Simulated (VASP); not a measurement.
# Sc3SiSn (Pm-3m) in VASP: further runs, part 2 of 2

VASP 6.6.1.

## Step 3: Single point, PBE

The input, INCAR:

```
PREC = Accurate
ENCUT = 500
EDIFF = 1E-6
ISMEAR = -1
SIGMA = 0.1
LREAL = F
LASPH = T
NELM = 120
ALGO = Normal
ISIF = 2
LWAVE = F
LCHARG = F
GGA = PE
NBANDS = 34
GGA_COMPAT = F
```

The input, KPOINTS:

```
regular mesh
0
Gamma
  4 4 4
```

The input, POSCAR:

```
Sc3SiSn
1.0
    4.7037980000      0.0000000000      0.0000000000
    0.0000000000      4.7037980000      0.0000000000
    0.0000000000      0.0000000000      4.7037980000
Sc Sn Si
3 1 1
Direct
    0.0000000000      0.5000000000      0.5000000000
    0.5000000000      0.0000000000      0.5000000000
    0.5000000000      0.5000000000      0.0000000000
    0.0000000000      0.0000000000      0.0000000000
    0.5000000000      0.5000000000      0.5000000000
```

Potentials or basis: VASP PAW PBE potentials, release 64 (Sc_sv, Sn_d, Si).

On the command line:

```bash
$ cat potpaw_PBE.64/Sc_sv/POTCAR potpaw_PBE.64/Sn_d/POTCAR potpaw_PBE.64/Si/POTCAR > POTCAR
$ mpirun -np 1 vasp_std > vasp.out
```

OUTCAR:

```text
PREC = Accurate
   ENCUT = 500
   EDIFF = 1E-6
   ISMEAR = -1
   LREAL = F
   LASPH = T
   NELM = 120
   ISIF = 2
   GGA = PE

 ion  position               nearest neighbor table
   1  0.000  0.500  0.500-   5 2.35   5 2.35   4 3.33   2 3.33   3 3.33   4 3.33   2 3.33   4 3.33
                             4 3.33   2 3.33   3 3.33   3 3.33   3 3.33   2 3.33
   2  0.500  0.000  0.500-   5 2.35   5 2.35   4 3.33   1 3.33   3 3.33   4 3.33   1 3.33   3 3.33
                             3 3.33   3 3.33   1 3.33   4 3.33   4 3.33   1 3.33
   3  0.500  0.500  0.000-   5 2.35   5 2.35   4 3.33   1 3.33   1 3.33   2 3.33   2 3.33   2 3.33
                             4 3.33   2 3.33   1 3.33   4 3.33   1 3.33   4 3.33
   4  0.000  0.000  0.000-   1 3.33   2 3.33   3 3.33   1 3.33   2 3.33   1 3.33   3 3.33   1 3.33
                             2 3.33   3 3.33   2 3.33   3 3.33
   5  0.500  0.500  0.500-   1 2.35   2 2.35   3 2.35   3 2.35   2 2.35   1 2.35

  LATTYP: Found a simple cubic cell.
 ALAT       =     4.7037980000

  Lattice vectors:

 A1 = (   4.7037980000,   0.0000000000,   0.0000000000)
 A2 = (   0.0000000000,   4.7037980000,   0.0000000000)
 A3 = (   0.0000000000,   0.0000000000,   4.7037980000)

Analysis of symmetry for initial positions (statically):
=====================================================================
 Subroutine PRICEL returns:
 Original cell was already a primitive cell.

 Routine SETGRP: Setting up the symmetry group for a
 simple cubic supercell.

 Subroutine GETGRP returns: Found 48 space group operations
 (whereof 48 operations were pure point group operations)
 out of a pool of 48 trial point group operations.

The static configuration has the point symmetry O_h .

Analysis of symmetry for dynamics (positions and initial velocities):
=====================================================================
 Subroutine PRICEL returns:
 Original cell was already a primitive cell.

 Routine SETGRP: Setting up the symmetry group for a
 simple cubic supercell.

 Subroutine GETGRP returns: Found 48 space group operations
 (whereof 48 operations were pure point group operations)
 out of a pool of 48 trial point group operations.

The dynamic configuration has the point symmetry O_h .

 Subroutine INISYM returns: Found 48 space group operations
 (whereof 48 operations are pure point group operations),
 and found     1 'primitive' translations

----------------------------------------------------------------------------------------

                                     Primitive cell

  volume of cell :     104.0749

  direct lattice vectors                    reciprocal lattice vectors
     4.703798000  0.000000000  0.000000000     0.212594163  0.000000000  0.000000000
     0.000000000  4.703798000  0.000000000     0.000000000  0.212594163  0.000000000
     0.000000000  0.000000000  4.703798000     0.000000000  0.000000000  0.212594163

  length of vectors
     4.703798000  4.703798000  4.703798000     0.212594163  0.212594163  0.212594163

  position of ions in fractional coordinates (direct lattice)
     0.000000000  0.500000000  0.500000000
     0.500000000  0.000000000  0.500000000
     0.500000000  0.500000000  0.000000000
     0.000000000  0.000000000  0.000000000
     0.500000000  0.500000000  0.500000000

[... 37 lines left out ...]
  0.250000  0.000000  0.000000      6.000000
  0.500000  0.000000  0.000000      3.000000
  0.250000  0.250000  0.000000     12.000000
  0.500000  0.250000  0.000000     12.000000
  0.500000  0.500000  0.000000      3.000000
  0.250000  0.250000  0.250000      8.000000
  0.500000  0.250000  0.250000     12.000000
  0.500000  0.500000  0.250000      6.000000
  0.500000  0.500000  0.500000      1.000000
   k-points           NKPTS =     10   k-points in BZ     NKDIM =     10   number of bands    NBANDS=     34
   number of dos      NEDOS =    301   number of ions     NIONS =      5
   total plane-waves  NPLWV =  46656
   dimension x,y,z NGX =    36 NGY =   36 NGZ =   36
   dimension x,y,z NGXF=    72 NGYF=   72 NGZF=   72
   ions per type =               3   1   1
   NGX,Y,Z   is equivalent  to a cutoff of  12.72, 12.72, 12.72 a.u.
   NGXF,Y,Z  is equivalent  to a cutoff of  25.45, 25.45, 25.45 a.u.
 SYSTEM =  unknown system
   PREC   = accura    normal or accurate (medium, high low for compatibility)
   ISTART =      0    job   : 0-new  1-cont  2-samecut
   ICHARG =      2    charge: 1-file 2-atom 10-const
   ISPIN  =      1    spin polarized calculation?
   LNONCOLLINEAR =      F non collinear calculations
   LSORBIT =      F    spin-orbit coupling
   LASPH  =      T    aspherical Exc in radial PAW
   ENCUT  =  500.0 eV  36.75 Ry    6.06 a.u.   8.58  8.58  8.58*2*pi/ulx,y,z
   NELM   =    120;   NELMIN=  2; NELMDL= -5     # of ELM steps
   EDIFF  = 0.1E-05   stopping-criterion for ELM
   LREAL  =      F    real-space projection
   EDIFFG = 0.1E-04   stopping-criterion for IOM
   NSW    =      0    number of steps for IOM
   IBRION =     -1    ionic relax: 0-MD 1-quasi-New 2-CG
   NFREE  =      0    steps in history (QN), initial steepest desc. (CG)
   ISIF   =      2    stress and relaxation
   ISYM   =      2    0-nonsym 1-usesym 2-fastsym
   POTIM  = 0.5000    time-step for ionic-motion
   TEBEG  =    0.0;   TEEND  =   0.0 temperature during run
   PSTRESS=    0.0 pullay stress
   NELECT =      51.0000    total number of electrons
   NUPDOWN=      -1.0000    fix difference up-down
   EMIN   =  10.00;   EMAX   =-10.00  energy-range for DOS
   EFERMI =   0.00;   METHOD = LEGACY
   ISMEAR =    -1;   SIGMA  =   0.10  broadening in eV -4-tet -1-fermi 0-gaus
   EFERMI_NEDOS =   21; number of points for ismear=-14 and -15
   IALGO  =     38    algorithm
   IMIX   =      4    mixing-type and parameters
     AMIX     =   0.40;   BMIX     =  1.00
     AMIX_MAG =   1.60;   BMIX_MAG =  1.00
  volume/ion in A,a.u.               =      20.81       140.47
  Fermi-wavevector in a.u.,A,eV,Ry     =   1.290673  2.439018 22.665086  1.665837
  Thomas-Fermi vector in A             =   2.422490
   LORBIT       =      0    0 simple, 1 ext, 2 COOP (PROOUT), +10 PAW based schemes
   GGA     = PE    functional components
   LHFCALC =     F    Hartree Fock is set to
   AEXX    =    0.0000 exact exchange contribution
   IVDW    =     0    specifies the selected vdW correction
   LEPSILON=     F    determine dielectric tensor
   LRPA    =     F    only Hartree local field effects (RPA)
 non-spin polarized calculation
  energy-cutoff  :      500.00
  volume of cell :      104.07
 maximum number of plane-waves:      2680
 NGX is ok and might be reduce to    36

 number of electron      50.9999973 magnetization

 Free energy of the ion-electron system (eV)
  ---------------------------------------------------
  ext. energy  EPLUGINS =         0.00000000
  ---------------------------------------------------
  free energy    TOTEN  =       -29.39815167 eV

  energy without entropy =      -29.34315393  energy(sigma->0) =      -29.37065280

 E-fermi :   6.1002     XC(G=0): -10.4718

 val. band max:        5.9334728240   @ k =   0.2500   0.0000   0.0000
 cond. band min:       6.1508700544   @ k =   0.5000   0.2500   0.0000
 fundamental gap:      0.2173972304
 Fermi energy:         6.1001709649

 k-point     1 :       0.0000    0.0000    0.0000
  band No.  band energies     occupation
      1     -43.0714      2.00000
      2     -43.0168      2.00000
      3     -43.0168      2.00000
      4     -21.8890      2.00000
      5     -21.8890      2.00000
      6     -21.8890      2.00000
[... 359 lines left out ...]
     33       8.8806      0.00000
     34       8.8806      0.00000

------------------------ aborting loop because EDIFF is reached ----------------------------------------

  FORCE on cell =-STRESS in cart. coord.  units (eV):
  Direction    XX          YY          ZZ          XY          YZ          ZX
  --------------------------------------------------------------------------------------
  -------------------------------------------------------------------------------------
  Total        9.3837640      9.3837640      9.3837640      0.0000000      0.0000000     -0.0000000
  in kB      144.4580237    144.4580237    144.4580237      0.0000000      0.0000000     -0.0000000
  external PRESSURE =     144.4580237 kB  Pullay stress =       0.0000000 kB

 VOLUME and BASIS-vectors are now :
 -----------------------------------------------------------------------------
  energy-cutoff  :      500.00
  volume of cell :      104.07
      direct lattice vectors                 reciprocal lattice vectors
     4.703798000  0.000000000  0.000000000     0.212594163  0.000000000  0.000000000
     0.000000000  4.703798000  0.000000000     0.000000000  0.212594163  0.000000000
     0.000000000  0.000000000  4.703798000     0.000000000  0.000000000  0.212594163

 POSITION                                       TOTAL-FORCE (eV/Angst)
 -----------------------------------------------------------------------------------
      0.00000      2.35190      2.35190         0.000000      0.000000      0.000000
      2.35190      0.00000      2.35190         0.000000      0.000000      0.000000
      2.35190      2.35190      0.00000         0.000000      0.000000      0.000000
      0.00000      0.00000      0.00000         0.000000      0.000000      0.000000
      2.35190      2.35190      2.35190         0.000000      0.000000      0.000000
 -----------------------------------------------------------------------------------
    total drift:                                0.000000      0.000000      0.000000

  FREE ENERGIE OF THE ION-ELECTRON SYSTEM (eV)
  ---------------------------------------------------
  free  energy   TOTEN  =       -29.3981516656 eV

  energy  without entropy=      -29.3431539288  energy(sigma->0) =      -29.37065280
```

stdout:

```text
POSCAR found type information on POSCAR ScSnSi
 POSCAR found :  3 types and       5 ions
 scaLAPACK will be used
 LDA part: xc-table for (Slater+PW92), standard interpolation
 POSCAR, INCAR and KPOINTS ok, starting setup
 FFT: planning ... GRIDC
 FFT: planning ... GRID_SOFT
 FFT: planning ... GRID
 WAVECAR not read
 entering main loop
```

It took 38 s on 1 thread of Intel Xeon 8481C, shared host; peak memory 0.21 GiB.

What came out:

```
Free energy            : -29.3982 eV
Pressure               : 14.4 GPa
Band gap on the k mesh : zero (an odd number of electrons rules out a gap without spin polarisation)
```

Caveat: the cell stands under pressure; spin-orbit coupling is left out, which moves the levels of the heavy elements.

The gap in the log of VASP goes by the Fermi energy; the results here count the filled bands.